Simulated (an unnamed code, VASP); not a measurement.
## Zn2C: VASP beside the unnamed code

```
C Zn
1.0
    -0.01040    2.57554    2.57554
     2.57554   -0.01040    2.57554
     2.57554    2.57554   -0.01040
C Zn
1 2
Direct
  0.00000 0.00000 0.00000
  0.25000 0.25000 0.25000
  0.75000 0.75000 0.75000
```

Change from the starting cell: epitaxial_111 strain +0.3%.

Alike in both runs: task single point; functional r2SCAN; k mesh 8 × 8 × 8; occupations fermi-dirac, width 0.02 eV; no spin polarisation.

|  | VASP | unnamed code |
| --- | --- | --- |
| version | VASP 6.6.1 | unnamed code |
| potentials or method | VASP PAW PBE potentials, release 64 (C, Zn) | plane waves, PAW |
| plane-wave cutoff (eV) | 660 | 500 |
| valence electrons in the cell | 28 | 28 |

VASP gave:

* pressure (GPa): 0.0
* traceless stress, the component that is largest in VASP (GPa): 0.26

**Question.** What did the unnamed code give for the same quantities?

**Answer.** Pressure (GPa): -0.5; traceless stress, the component that is largest in VASP (GPa): 0.26.

VASP's potentials were made for PBE, not for r2SCAN.

Run times:

- unnamed code: 4 s of wall time on 4 threads of an Arm Neoverse N1, started by `dft run input.yaml --threads 4 --pin off --max-ram 3686MiB --backend cpu --events-out ev --progress --plain --runs-dir out`.

Each run was timed once on a shared host, so it is rough. A run may also have computed things that aren't shown. The unnamed code was a development build. These times show the scale of the cost.
